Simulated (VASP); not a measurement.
## SrRe: single point with PBE

The system is SrRe.

```xyz
2
Lattice="3.6386 0.0000 0.0000 0.0000 3.6386 0.0000 0.0000 0.0000 3.6386" Properties=species:S:1:pos:R:3 pbc="T T T"
Sr    0.0000    0.0000    0.0000
Re    1.8193    1.8193    1.8193
```

| Quantity | Value |
| --- | --- |
| Program | VASP 6.6.1 |
| Task | single point |
| Functional | PBE |
| Potentials or basis | VASP PAW PBE potentials, release 64 (Sr_sv, Re) |
| Cutoff | 600 eV |
| k mesh | 6 × 6 × 6 |
| Occupations | gaussian, width 0.05 eV |
| Spin | no spin polarisation |

```json
{
  "Pressure": "0.2 GPa",
  "Band gap on the k mesh": "zero (an odd number of electrons rules out a gap without spin polarisation)"
}
```

Levels at points of the mesh, in eV from the Fermi level:
| k point | band 5 | band 6 | band 7 | band 8 | band 9 | band 10 | band 11 | band 12 |
| --- | --- | --- | --- | --- | --- | --- | --- | --- |
| (0.00, 0.00, 0.00) | -5.08 | -2.15 | -2.15 | 0.35 | 0.35 | 0.35 | 5.00 | 5.00 |
| (0.50, 0.00, 0.00) | -2.29 | -1.30 | -0.87 | 0.11 | 0.11 | 0.69 | 1.73 | 2.86 |
| (0.50, 0.50, 0.00) | -2.98 | -1.95 | -0.71 | -0.71 | 1.51 | 1.67 | 2.66 | 2.66 |
| (0.50, 0.50, 0.50) | -0.55 | -0.55 | -0.55 | 0.65 | 0.65 | 0.65 | 1.57 | 1.57 |

It took 24 s on 1 thread of Intel Xeon 8481C, on a shared host, peak memory 0.18 GiB.

Caveat: spin-orbit coupling is left out, which moves the levels of the heavy elements.
